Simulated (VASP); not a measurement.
# AlCo (rocksalt type) (Fm-3m) in VASP: single point with PBE

Aim: the single point of AlCo (rocksalt type) with PBE.

All numbers are computed with VASP 6.6.1; they aren't measurements. Logs are shortened: lines on timing, memory, paths and dates and some standing lists are left out, and cuts for length are marked.

**1. The cell of the first run**

The structure is cubic, space group Fm-3m (No. 225). The conventional cell has a = 4.790 Å, b = 4.790 Å, c = 4.790 Å, α = 90.00°, β = 90.00°, γ = 90.00°. Co (site symmetry m-3m) has 6 Al at 2.39 Å within 3.2 Å. Al (site symmetry m-3m) has 6 Co at 2.39 Å within 3.2 Å.

**2. Single point, PBE**

Input file INCAR:

```
SYSTEM = AlCo
PREC = Accurate ; ENCUT = 600
EDIFF = 1E-6 ; ISMEAR = -1
SIGMA = 0.08 ; LREAL = .False.
LASPH = .True. ; NELM = 120
ALGO = Normal ; ISIF = 2
LWAVE = .False. ; LCHARG = .True.
GGA = PE ; LELF = .True.
LVHAR = .True. ; NBANDS = 13
GGA_COMPAT = .False.
```

Input file KPOINTS:

```
Automatic mesh
0
Gamma
  14 14 14
  0 0 0
```

Input file POSCAR:

```
AlCo
1.0
    0.0000000000      2.3949805772      2.3949805772
    2.3949805772      0.0000000000      2.3949805772
    2.3949805772      2.3949805772      0.0000000000
Co Al
1 1
Direct
    0.0000000000      0.0000000000      0.0000000000
    0.5000000000      0.5000000000      0.5000000000
```

Potentials or basis: VASP PAW PBE potentials, release 64 (Co, Al).

The run is started by

```bash
$ cat potpaw_PBE.64/Co/POTCAR potpaw_PBE.64/Al/POTCAR > POTCAR
$ mpirun -np 1 vasp_std > vasp.out
```

OUTCAR:

```text
SYSTEM = AlCo
   PREC = Accurate
   ENCUT = 600
   EDIFF = 1E-6
   ISMEAR = -1
   LREAL = .False.
   LASPH = .True.
   NELM = 120
   ISIF = 2
   GGA = PE

 ion  position               nearest neighbor table
   1  0.000  0.000  0.000-   2 2.39   2 2.39   2 2.39   2 2.39   2 2.39   2 2.39
   2  0.500  0.500  0.500-   1 2.39   1 2.39   1 2.39   1 2.39   1 2.39   1 2.39

  LATTYP: Found a face centered cubic cell.
 ALAT       =     4.7899611544

  Lattice vectors:

 A1 = (   0.0000000000,   2.3949805772,   2.3949805772)
 A2 = (   2.3949805772,   0.0000000000,   2.3949805772)
 A3 = (   2.3949805772,   2.3949805772,   0.0000000000)

Analysis of symmetry for initial positions (statically):
=====================================================================
 Subroutine PRICEL returns:
 Original cell was already a primitive cell.

 Routine SETGRP: Setting up the symmetry group for a
 face centered cubic supercell.

 Subroutine GETGRP returns: Found 48 space group operations
 (whereof 48 operations were pure point group operations)
 out of a pool of 48 trial point group operations.

The static configuration has the point symmetry O_h .

Analysis of symmetry for dynamics (positions and initial velocities):
=====================================================================
 Subroutine PRICEL returns:
 Original cell was already a primitive cell.

 Routine SETGRP: Setting up the symmetry group for a
 face centered cubic supercell.

 Subroutine GETGRP returns: Found 48 space group operations
 (whereof 48 operations were pure point group operations)
 out of a pool of 48 trial point group operations.

The dynamic configuration has the point symmetry O_h .

 Subroutine INISYM returns: Found 48 space group operations
 (whereof 48 operations are pure point group operations),
 and found     1 'primitive' translations

----------------------------------------------------------------------------------------

                                     Primitive cell

  volume of cell :      27.4749

  direct lattice vectors                    reciprocal lattice vectors
     0.000000000  2.394980577  2.394980577    -0.208769960  0.208769960  0.208769960
     2.394980577  0.000000000  2.394980577     0.208769960 -0.208769960  0.208769960
     2.394980577  2.394980577  0.000000000     0.208769960  0.208769960 -0.208769960

  length of vectors
     3.387014014  3.387014014  3.387014014     0.361600178  0.361600178  0.361600178

  position of ions in fractional coordinates (direct lattice)
     0.000000000  0.000000000  0.000000000
     0.500000000  0.500000000  0.500000000

  ion indices of the primitive-cell ions
   primitive index   ion index
                 1           1
                 2           2

----------------------------------------------------------------------------------------

 KPOINTS: Automatic mesh

Automatic generation of k-mesh.
 Grid dimensions read from file:
 generate k-points for:   14   14   14

 Generating k-lattice:

  Cartesian coordinates                     Fractional coordinates (reciprocal lattice)
    -0.014912140  0.014912140  0.014912140     0.071428571  0.000000000  0.000000000
     0.014912140 -0.014912140  0.014912140     0.000000000  0.071428571  0.000000000
     0.014912140  0.014912140 -0.014912140     0.000000000  0.000000000  0.071428571

  Length of vectors
     0.025828584  0.025828584  0.025828584

  Shift w.r.t. Gamma in fractional coordinates (k-lattice)
     0.000000000  0.000000000  0.000000000

 Subroutine IBZKPT returns following result:
 ===========================================

 Found    104 irreducible k-points:

 Following reciprocal coordinates:
            Coordinates               Weight
  0.000000  0.000000  0.000000      1.000000
  0.071429  0.000000  0.000000      8.000000
  0.142857  0.000000  0.000000      8.000000
  0.214286  0.000000  0.000000      8.000000
  0.285714  0.000000  0.000000      8.000000
  0.357143  0.000000  0.000000      8.000000
[... 16 lines left out ...]
  0.214286  0.142857  0.000000     24.000000
  0.285714  0.142857  0.000000     24.000000
 [... further k-points ...]
   k-points           NKPTS =    104   k-points in BZ     NKDIM =    104   number of bands    NBANDS=     13
   number of dos      NEDOS =    301   number of ions     NIONS =      2
   total plane-waves  NPLWV =  21952
   dimension x,y,z NGX =    28 NGY =   28 NGZ =   28
   dimension x,y,z NGXF=    56 NGYF=   56 NGZF=   56
   ions per type =               1   1
   NGX,Y,Z   is equivalent  to a cutoff of  13.74, 13.74, 13.74 a.u.
   NGXF,Y,Z  is equivalent  to a cutoff of  27.49, 27.49, 27.49 a.u.
 SYSTEM =  AlCo
   PREC   = accura    normal or accurate (medium, high low for compatibility)
   ISTART =      0    job   : 0-new  1-cont  2-samecut
   ICHARG =      2    charge: 1-file 2-atom 10-const
   ISPIN  =      1    spin polarized calculation?
   LNONCOLLINEAR =      F non collinear calculations
   LSORBIT =      F    spin-orbit coupling
   LASPH  =      T    aspherical Exc in radial PAW
   ENCUT  =  600.0 eV  44.10 Ry    6.64 a.u.   6.76  6.76  6.76*2*pi/ulx,y,z
   NELM   =    120;   NELMIN=  2; NELMDL= -5     # of ELM steps
   EDIFF  = 0.1E-05   stopping-criterion for ELM
   LREAL  =      F    real-space projection
   EDIFFG = 0.1E-04   stopping-criterion for IOM
   NSW    =      0    number of steps for IOM
   IBRION =     -1    ionic relax: 0-MD 1-quasi-New 2-CG
   NFREE  =      0    steps in history (QN), initial steepest desc. (CG)
   ISIF   =      2    stress and relaxation
   ISYM   =      2    0-nonsym 1-usesym 2-fastsym
   POTIM  = 0.5000    time-step for ionic-motion
   TEBEG  =    0.0;   TEEND  =   0.0 temperature during run
   PSTRESS=    0.0 pullay stress
   NELECT =      12.0000    total number of electrons
   NUPDOWN=      -1.0000    fix difference up-down
   EMIN   =  10.00;   EMAX   =-10.00  energy-range for DOS
   EFERMI =   0.00;   METHOD = LEGACY
   ISMEAR =    -1;   SIGMA  =   0.08  broadening in eV -4-tet -1-fermi 0-gaus
   EFERMI_NEDOS =   21; number of points for ismear=-14 and -15
   IALGO  =     38    algorithm
   IMIX   =      4    mixing-type and parameters
     AMIX     =   0.40;   BMIX     =  1.00
     AMIX_MAG =   1.60;   BMIX_MAG =  1.00
  volume/ion in A,a.u.               =      13.74        92.70
  Fermi-wavevector in a.u.,A,eV,Ry     =   1.242100  2.347229 20.991239  1.542813
  Thomas-Fermi vector in A             =   2.376469
   LORBIT       =      0    0 simple, 1 ext, 2 COOP (PROOUT), +10 PAW based schemes
   GGA     = PE    functional components
   LHFCALC =     F    Hartree Fock is set to
   AEXX    =    0.0000 exact exchange contribution
   IVDW    =     0    specifies the selected vdW correction
   LEPSILON=     F    determine dielectric tensor
   LRPA    =     F    only Hartree local field effects (RPA)
 non-spin polarized calculation
  energy-cutoff  :      600.00
  volume of cell :       27.47
 maximum number of plane-waves:       941
   NGX = 13   NGY = 13   NGZ = 13

 number of electron      12.0000004 magnetization

 Free energy of the ion-electron system (eV)
  ---------------------------------------------------
  ext. energy  EPLUGINS =         0.00000000
  ---------------------------------------------------
  free energy    TOTEN  =       -10.34826520 eV

  energy without entropy =      -10.31255840  energy(sigma->0) =      -10.33041180

 E-fermi :   8.2864     XC(G=0): -11.3734

 val. band max:        8.2853520673   @ k =  -0.3571   0.2857   0.1429
 cond. band min:       8.2950117627   @ k =  -0.2857   0.4286   0.2143
 fundamental gap:      0.0096596953
 Fermi energy:         8.2863830092

 k-point     1 :       0.0000    0.0000    0.0000
  band No.  band energies     occupation
      1      -1.4565      2.00000
      2       6.8819      2.00000
      3       6.8819      2.00000
      4       6.8819      2.00000
      5       7.0237      2.00000
      6       7.0237      2.00000
      7      15.5647      0.00000
      8      15.5647      0.00000
      9      15.5647      0.00000
     10      19.4635      0.00000
     11      19.4635      0.00000
     12      19.4635      0.00000
     13      20.0431      0.00000

 k-point     2 :       0.0714    0.0000    0.0000
  band No.  band energies     occupation
      1      -1.3541      2.00000
      2       6.8331      2.00000
      3       6.8973      2.00000
      4       6.8973      2.00000
      5       7.0112      2.00000
      6       7.0112      2.00000
      7      14.8696      0.00000
      8      15.5431      0.00000
      9      15.5431      0.00000
     10      18.8292      0.00000
     11      19.6153      0.00000
     12      19.6153      0.00000
     13      21.2556      0.00000

 k-point     3 :       0.1429    0.0000    0.0000
  band No.  band energies     occupation
      1      -1.0487      2.00000
      2       6.6835      2.00000
      3       6.8547      2.00000
      4       6.8547      2.00000
      5       7.0662      2.00000
      6       7.0662      2.00000
      7      13.3600      0.00000
      8      15.4942      0.00000
      9      15.4942      0.00000
     10      18.4137      0.00000
     11      19.9025      0.00000
     12      19.9025      0.00000
     13      21.5327      0.00000
[... 305 lines left out ...]
 k-point    23 :       0.2143    0.1429    0.0000
  band No.  band energies     occupation
      1      -0.5482      2.00000
      2       6.5349      2.00000
      3       6.5920      2.00000
      4       6.9587      2.00000
      5       7.0799      2.00000
      6       7.2079      2.00000
      7      12.9509      0.00000
      8      13.7277      0.00000
      9      15.5492      0.00000
     10      17.2057      0.00000
     11      17.3669      0.00000
     12      21.1981      0.00000
     13      21.3870      0.00000

 k-point    24 :       0.2857    0.1429    0.0000
  band No.  band energies     occupation
      1       0.0109      2.00000
      2       6.2516      2.00000
      3       6.4512      2.00000
      4       6.8522      2.00000
      5       7.2334      2.00000
      6       7.3933      1.99997
      7      11.3743      0.00000
      8      13.4412      0.00000
      9      15.7440      0.00000
     10      16.0175      0.00000
     11      18.0154      0.00000
     12      21.1534      0.00000
     13      21.2151      0.00000

 [... further k-points ...]

------------------------ aborting loop because EDIFF is reached ----------------------------------------

  FORCE on cell =-STRESS in cart. coord.  units (eV):
  Direction    XX          YY          ZZ          XY          YZ          ZX
  --------------------------------------------------------------------------------------
  -------------------------------------------------------------------------------------
  Total       -0.0147535     -0.0147535     -0.0147535      0.0000000      0.0000000      0.0000000
  in kB       -0.8603397     -0.8603397     -0.8603397      0.0000000      0.0000000      0.0000000
  external PRESSURE =      -0.8603397 kB  Pullay stress =       0.0000000 kB

 VOLUME and BASIS-vectors are now :
 -----------------------------------------------------------------------------
  energy-cutoff  :      600.00
  volume of cell :       27.47
      direct lattice vectors                 reciprocal lattice vectors
     0.000000000  2.394980577  2.394980577    -0.208769960  0.208769960  0.208769960
     2.394980577  0.000000000  2.394980577     0.208769960 -0.208769960  0.208769960
     2.394980577  2.394980577  0.000000000     0.208769960  0.208769960 -0.208769960

 POSITION                                       TOTAL-FORCE (eV/Angst)
 -----------------------------------------------------------------------------------
      0.00000      0.00000      0.00000         0.000000      0.000000      0.000000
      2.39498      2.39498      2.39498         0.000000      0.000000     -0.000000
 -----------------------------------------------------------------------------------
    total drift:                               -0.000000     -0.000000      0.000000

  FREE ENERGIE OF THE ION-ELECTRON SYSTEM (eV)
  ---------------------------------------------------
  free  energy   TOTEN  =       -10.3482652028 eV

  energy  without entropy=      -10.3125583996  energy(sigma->0) =      -10.33041180
```

It took 25 s on 1 thread of Intel Xeon 8481C, shared host; peak memory 0.19 GiB.

Results:

```yaml
Free_energy: -10.3483 eV
Pressure: -0.1 GPa
Band_gap_on_the_k_mesh: zero (bands 6 and 7 overlap by 0.18 eV)
```

Caveat: the run has no spin polarisation. Spin polarisation is off, so any magnetic state and its effect on volume and gap are missing.
